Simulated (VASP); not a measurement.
# Sn (P6_3/mmc) in VASP: further runs

Runs on Sn. Level: PBEsol. Tasks: relaxation of cell and atoms.

Program: VASP 6.6.1. These are calculated values, not measurements. Logs are shortened: lines on timing, memory, paths and dates and some standing lists are left out, and cuts for length are marked.

### 1 The cell of the first run

It takes space group P6_3/mmc (No. 194, hexagonal). Conventional cell: a = 2.814 Å, b = 2.814 Å, c = 9.147 Å, α = 90.00°, β = 90.00°, γ = 120.00°. Within 3.7 Å of Sn (site symmetry -3m) lie 12 Sn at 2.81 Å. Sn (site symmetry -6m2) has 12 Sn at 2.81 Å within 3.7 Å.

This isn't the form of Sn at room conditions, which is tetragonal (white tin).

### 2 Relaxation of cell and atoms, PBEsol, target pressure 98 GPa, at which the enthalpy is minimised

Contents of INCAR:

```
SYSTEM = Sn
PREC     = Accurate       ! precision mode
ENCUT    = 600            ! plane-wave cutoff, eV
EDIFF    = 1E-7           ! SCF threshold, eV
ISMEAR   = -1             ! smearing method
SIGMA    = 0.1            ! smearing width, eV
LREAL    = .False.        ! projectors in reciprocal space
LASPH    = .True.         ! aspherical terms in the spheres
NELM     = 60             ! most SCF steps
ALGO     = Normal         ! electronic algorithm
ISIF     = 3              ! what is computed and relaxed
LWAVE    = .False.        ! write WAVECAR
LCHARG   = .False.        ! write CHGCAR
GGA      = PS             ! functional
IBRION   = 2              ! ionic algorithm
NSW      = 60             ! ionic steps
EDIFFG   = -0.005         ! ionic threshold
PSTRESS  = 980.0
```

Contents of KPOINTS:

```
Automatic mesh
0
Gamma
  12 12 4
  0 0 0
```

Contents of POSCAR:

```
Sn
1.0
    2.8144881138      0.0000000000      0.0000000000
   -1.4072440569      2.4374182052      0.0000000000
    0.0000000000      0.0000000000      9.1470863699
Sn
4
Direct
    0.0000000000      0.0000000000      0.0000000000
    0.0000000000      0.0000000000      0.5000000000
    0.3333333333      0.6666666667      0.2500000000
    0.6666666667      0.3333333333      0.7500000000
```

Potentials or basis: VASP PAW PBE potentials, release 64 (Sn_d).

Launch:

```bash
$ cat potpaw_PBE.64/Sn_d/POTCAR > POTCAR
$ mpirun -np 1 vasp_std > vasp.out
```

OUTCAR:

```text
SYSTEM = Sn
   PREC = Accurate
   ENCUT = 600
   EDIFF = 1E-7
   ISMEAR = -1
   LREAL = .False.
   LASPH = .True.
   NELM = 60
   ISIF = 3
   GGA = PS
   IBRION = 2
   NSW = 60
   EDIFFG = -0.005
   PSTRESS = 980.0

 ion  position               nearest neighbor table
   1  0.000  0.000  0.000-   3 2.81   4 2.81   3 2.81   4 2.81   4 2.81   3 2.81
   2  0.000  0.000  0.500-   3 2.81   4 2.81   3 2.81   4 2.81   4 2.81   3 2.81
   3  0.333  0.667  0.250-   1 2.81   2 2.81   1 2.81   2 2.81   1 2.81   2 2.81
   4  0.667  0.333  0.750-   1 2.81   2 2.81   1 2.81   2 2.81   1 2.81   2 2.81

  LATTYP: Found a hexagonal cell.
 ALAT       =     2.8144881138
 C/A-ratio  =     3.2500000000

  Lattice vectors:

 A1 = (   2.8144881138,   0.0000000000,   0.0000000000)
 A2 = (  -1.4072440569,   2.4374182052,   0.0000000000)
 A3 = (   0.0000000000,   0.0000000000,   9.1470863699)

Analysis of symmetry for initial positions (statically):
=====================================================================
 Subroutine PRICEL returns:
 Original cell was already a primitive cell.

 Routine SETGRP: Setting up the symmetry group for a
 hexagonal supercell.

 Subroutine GETGRP returns: Found 24 space group operations
 (whereof 12 operations were pure point group operations)
 out of a pool of 24 trial point group operations.

The static configuration has the point symmetry D_3d.
 The point group associated with its full space group is D_6h.

Analysis of symmetry for dynamics (positions and initial velocities):
=====================================================================
 Subroutine PRICEL returns:
 Original cell was already a primitive cell.

 Routine SETGRP: Setting up the symmetry group for a
 hexagonal supercell.

 Subroutine GETGRP returns: Found 24 space group operations
 (whereof 12 operations were pure point group operations)
 out of a pool of 24 trial point group operations.

The dynamic configuration has the point symmetry D_3d.
 The point group associated with its full space group is D_6h.

 Subroutine INISYM returns: Found 24 space group operations
 (whereof 12 operations are pure point group operations),
 and found     1 'primitive' translations

----------------------------------------------------------------------------------------

                                     Primitive cell

  volume of cell :      62.7498

  direct lattice vectors                    reciprocal lattice vectors
     2.814488114  0.000000000  0.000000000     0.355304396  0.205135089  0.000000000
    -1.407244057  2.437418205  0.000000000     0.000000000  0.410270178  0.000000000
[... 97 lines left out ...]
   POTIM  = 0.5000    time-step for ionic-motion
   TEBEG  =    0.0;   TEEND  =   0.0 temperature during run
   PSTRESS=  980.0 pullay stress
   NELECT =      56.0000    total number of electrons
   NUPDOWN=      -1.0000    fix difference up-down
   EMIN   =  10.00;   EMAX   =-10.00  energy-range for DOS
   EFERMI =   0.00;   METHOD = LEGACY
   ISMEAR =    -1;   SIGMA  =   0.10  broadening in eV -4-tet -1-fermi 0-gaus
   EFERMI_NEDOS =   21; number of points for ismear=-14 and -15
   IALGO  =     38    algorithm
   IMIX   =      4    mixing-type and parameters
     AMIX     =   0.40;   BMIX     =  1.00
     AMIX_MAG =   1.60;   BMIX_MAG =  1.00
  volume/ion in A,a.u.               =      15.69       105.86
  Fermi-wavevector in a.u.,A,eV,Ry     =   1.576159  2.978509 33.800653  2.484278
  Thomas-Fermi vector in A             =   2.677034
   LORBIT       =      0    0 simple, 1 ext, 2 COOP (PROOUT), +10 PAW based schemes
   GGA     = PS    functional components
   LHFCALC =     F    Hartree Fock is set to
   AEXX    =    0.0000 exact exchange contribution
   IVDW    =     0    specifies the selected vdW correction
   LEPSILON=     F    determine dielectric tensor
   LRPA    =     F    only Hartree local field effects (RPA)
 conjugate gradient relaxation of ions
 non-spin polarized calculation
  energy-cutoff  :      600.00
  volume of cell :       62.75
 maximum number of plane-waves:      2137
 NGX is ok and might be reduce to    24

--------------------------------------- Ionic step        1  -------------------------------------------

 number of electron      56.0000001 magnetization

 Free energy of the ion-electron system (eV)
  ---------------------------------------------------
  ext. energy  EPLUGINS =         0.00000000
  ---------------------------------------------------
  free energy    TOTEN  =        -8.89447895 eV

  energy without entropy =       -8.84580897  energy(sigma->0) =       -8.87014396

------------------------ aborting loop because EDIFF is reached ----------------------------------------

  FORCE on cell =-STRESS in cart. coord.  units (eV):
  Direction    XX          YY          ZZ          XY          YZ          ZX
  --------------------------------------------------------------------------------------
  -------------------------------------------------------------------------------------
  Total       38.8650636     38.8650636     39.4048553      0.0000000      0.0000000     -0.0000000
  in kB      992.3336431    992.3336431   1006.1160327      0.0000000      0.0000000     -0.0000000
  external PRESSURE =      16.9277730 kB  Pullay stress =     980.0000000 kB
[... 147 lines left out ...]
--------------------------------------- Ionic step        5  -------------------------------------------

 number of electron      55.9999995 magnetization

 Free energy of the ion-electron system (eV)
  ---------------------------------------------------
  ext. energy  EPLUGINS =         0.00000000
  ---------------------------------------------------
  free energy    TOTEN  =        -9.04473044 eV

  energy without entropy =       -8.99648847  energy(sigma->0) =       -9.02060946

 E-fermi :  16.8373     XC(G=0): -13.3465

 val. band max:       16.7452617232   @ k =   0.1667   0.1667   0.0000
 cond. band min:      16.8646464606   @ k =   0.1667   0.1667   0.2500
 fundamental gap:      0.1193847374
 Fermi energy:        16.8373386062

 k-point     1 :       0.0000    0.0000    0.0000
  band No.  band energies     occupation
      1      -5.9371      2.00000
      2      -5.8257      2.00000
      3      -5.7927      2.00000
      4      -5.7292      2.00000
      5      -5.7199      2.00000
      6      -5.7199      2.00000
[... 853 lines left out ...]
     32      21.6581      0.00000
     33      22.9257      0.00000

 [... further k-points ...]

------------------------ aborting loop because EDIFF is reached ----------------------------------------

  FORCE on cell =-STRESS in cart. coord.  units (eV):
  Direction    XX          YY          ZZ          XY          YZ          ZX
  --------------------------------------------------------------------------------------
  -------------------------------------------------------------------------------------
  Total       38.5412292     38.5412292     38.5439032      0.0000000      0.0000000     -0.0000000
  in kB      980.2871380    980.2871380    980.3551508      0.0000000      0.0000000     -0.0000000
  external PRESSURE =       0.3098089 kB  Pullay stress =     980.0000000 kB
[... 23 lines left out ...]
  energy  without entropy=       -8.9964884731  energy(sigma->0) =       -9.02060946

  enthalpy is  TOTEN    =        29.4852095325 eV   P V=       38.5299399715

 reached required accuracy - stopping structural energy minimisation
```

Run time: 11 min. Hardware: 1 thread of Intel Xeon (Emerald Rapids), shared host; peak memory 0.28 GiB.

Results:

```yaml
Free_energy: -9.0447 eV
Relaxed_volume: 15.75 Å³/atom
Relaxed_cell: a = 2.813 Å, b = 2.813 Å, c = 9.195 Å, α = 90.00°, β = 90.00°, γ = 120.00°
Space_group_after_relaxing_to_0.1_Å: P6_3/mmc (No. 194)
Energy_change_on_relaxing_the_run_minimises_the_enthalpy: -37.6 meV/atom
Ionic_steps: 5
Pressure_after_relaxing: 98.0 GPa
Band_gap_on_the_k_mesh: zero (bands 28 and 29 overlap by 13.68 eV)
```

The path:
```
step  energy change (eV)  largest force (eV/Å)  pressure (GPa)  volume (Å³)
   1              0.0000                0.0000           99.69        62.75
   2             -0.8966                0.0000           89.73        64.27
   3             -0.1724                0.0000           97.82        63.03
   4             -0.1511                0.0000           98.03        62.99
   5             -0.1503                0.0000           98.03        62.99
```

Final structure:
```yaml
crystal:
  lattice:
    - [2.81258, 0.00000, 0.00000]
    - [-1.40629, 2.43577, 0.00000]
    - [0.00000, 0.00000, 9.19478]
  atoms:
    - { symbol: Sn, position: [0.00000, 0.00000, 0.00000] }
    - { symbol: Sn, position: [0.00000, 0.00000, 0.50000] }
    - { symbol: Sn, position: [0.33333, 0.66667, 0.25000] }
    - { symbol: Sn, position: [0.66667, 0.33333, 0.75000] }
```

Caveat: the cell is relaxed towards a set pressure, so the run minimises the enthalpy, not the energy; the PAW data sets were made with another functional, which shifts forces and pressure a little; spin-orbit coupling is left out, which moves the levels of the heavy elements.

### 3 Relaxation of cell and atoms, PBEsol, target pressure 98 GPa, at which the enthalpy is minimised

Contents of INCAR:

```
  ALGO = Normal
  EDIFF = 1E-6
  EDIFFG = -0.005
  ENCUT = 600
  GGA = PS
  IBRION = 2
  ISIF = 3
  ISMEAR = -1
  LASPH = T
  LCHARG = F
  LREAL = F
  LWAVE = F
  NELM = 80
  NSW = 32
  PREC = Accurate
  PSTRESS = 980.0
  SIGMA = 0.1
```

Contents of KPOINTS:

```
k-points
0
Gamma
  15 15 8
```

Contents of POSCAR:

```
Sn
1.0
    2.8131803082      0.0000000000      0.0000000000
   -1.4065901541      2.4362856123      0.0000000000
    0.0000000000      0.0000000000      4.5758813609
Sn
2
Direct
    0.3333333333      0.6666666667      0.2500000000
    0.6666666667      0.3333333333      0.7500000000
```

Potentials or basis: VASP PAW PBE potentials, release 64 (Sn_d).

Launch:

```bash
$ cat potpaw_PBE.64/Sn_d/POTCAR > POTCAR
$ mpirun -np 1 vasp_std > vasp.out
```

Wall time 3.7 min (1 thread of Oxide Virtual Turin-like, shared host); peak memory 0.19 GiB.

Results (log left out):

- Free energy: -4.5594 eV
- Relaxed volume: 15.69 Å³/atom
- Relaxed cell: a = 2.814 Å, b = 2.814 Å, c = 4.576 Å, α = 90.00°, β = 90.00°, γ = 120.00°
- Space group after relaxing (to 0.1 Å): P6_3/mmc (No. 194)
- Energy change on relaxing (the run minimises the enthalpy): -4.3 meV/atom
- Ionic steps: 5
- Pressure after relaxing: 98.0 GPa
- Band gap on the k mesh: zero (bands 14 and 15 overlap by 13.32 eV)

The path:
```
step  energy change (eV)  largest force (eV/Å)  pressure (GPa)  volume (Å³)
   1              0.0000                0.0000           98.14        31.36
   2             -0.0371                0.0000           97.32        31.42
   3             -0.0067                0.0000           98.09        31.37
   4             -0.0102                0.0000           97.93        31.38
   5             -0.0086                0.0000           98.01        31.38
```

Final structure:
```
CELL_PARAMETERS angstrom
2.81363 0.00000 0.00000
-1.40682 2.43668 0.00000
0.00000 0.00000 4.57647
ATOMIC_POSITIONS crystal
Sn 0.33333 0.66667 0.25000
Sn 0.66667 0.33333 0.75000
```

Levels at points of the mesh, in eV from the Fermi level:
```csv
k point,band 10,band 11,band 12,band 13,band 14,band 15,band 16,band 17,band 18
"(0.00, 0.00, 0.00)",-21.85,-16.65,-8.50,-7.96,9.17,9.17,9.90,11.43,11.56
"(0.00, 0.00, 0.50)",-22.01,-14.58,-14.58,1.76,1.76,10.16,10.16,10.68,10.68
```

Caveat: the cell is relaxed towards a set pressure, so the run minimises the enthalpy, not the energy; the PAW data sets were made with another functional, which shifts forces and pressure a little; spin-orbit coupling is left out, which moves the levels of the heavy elements.

(Part 1 of 2 ends here.)

The gap in the log of VASP goes by the Fermi energy; the results here count the filled bands.